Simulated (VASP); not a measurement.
A run of VASP 6.6.1 is set up as follows.

POSCAR

```
MgO
1.0
    0.0000000000      1.7222673611      1.7222673611
    1.7222673611      0.0000000000      1.7222673611
    1.7222673611      1.7222673611      0.0000000000
Mg O
1 1
Direct
    0.0000000000      0.0000000000      0.0000000000
    0.5000000000      0.5000000000      0.5000000000
```

INCAR.step1

```
SYSTEM = MgO
PREC = Accurate
ENCUT = 660
ISMEAR = -1
SIGMA = 0.05
LREAL = .FALSE.
LASPH = .TRUE.
NELM = 120
NBANDS = 11
GGA = PE
ALGO = Normal
EDIFF = 1E-5
LWAVE = .TRUE.
LCHARG = .FALSE.
GGA_COMPAT = .FALSE.
```

File INCAR.step2:

```
SYSTEM = MgO
PREC = Accurate
ENCUT = 660
EDIFF = 1E-6
ISMEAR = -1
SIGMA = 0.05
LREAL = .FALSE.
LASPH = .TRUE.
NELM = 120
ALGO = Normal
ISIF = 2
LWAVE = .FALSE.
LCHARG = .FALSE.
METAGGA = R2SCAN
LMIXTAU = .TRUE.
NBANDS = 11
ISTART = 1
GGA_COMPAT = .FALSE.
```

The input KPOINTS:

```
regular mesh
0
G
  15 15 15
  0 0 0
```

Potentials or basis: VASP PAW PBE potentials, release 64 (Mg, O).

Run with:

```console
$ cat potpaw_PBE.64/Mg/POTCAR potpaw_PBE.64/O/POTCAR > POTCAR
$ cp INCAR.step1 INCAR
$ mpirun -np 1 vasp_std > vasp.out
$ cp INCAR.step2 INCAR
$ mpirun -np 1 vasp_std > vasp.out
```

Estimate the pressure.

348.5 GPa.

Estimate the band gap on the k mesh.

9.96 eV (least direct gap 12.32 eV).

Caveat: the cell stands under pressure; the PAW data sets were made with another functional, which shifts forces and pressure a little; an odd mesh through Γ misses points on the zone boundary, where band edges can lie.

Time and hardware: the r2SCAN single point behind this (2 atoms in its input) took 56 s on one MPI rank of Intel Xeon (Emerald Rapids). The host was shared with other jobs.
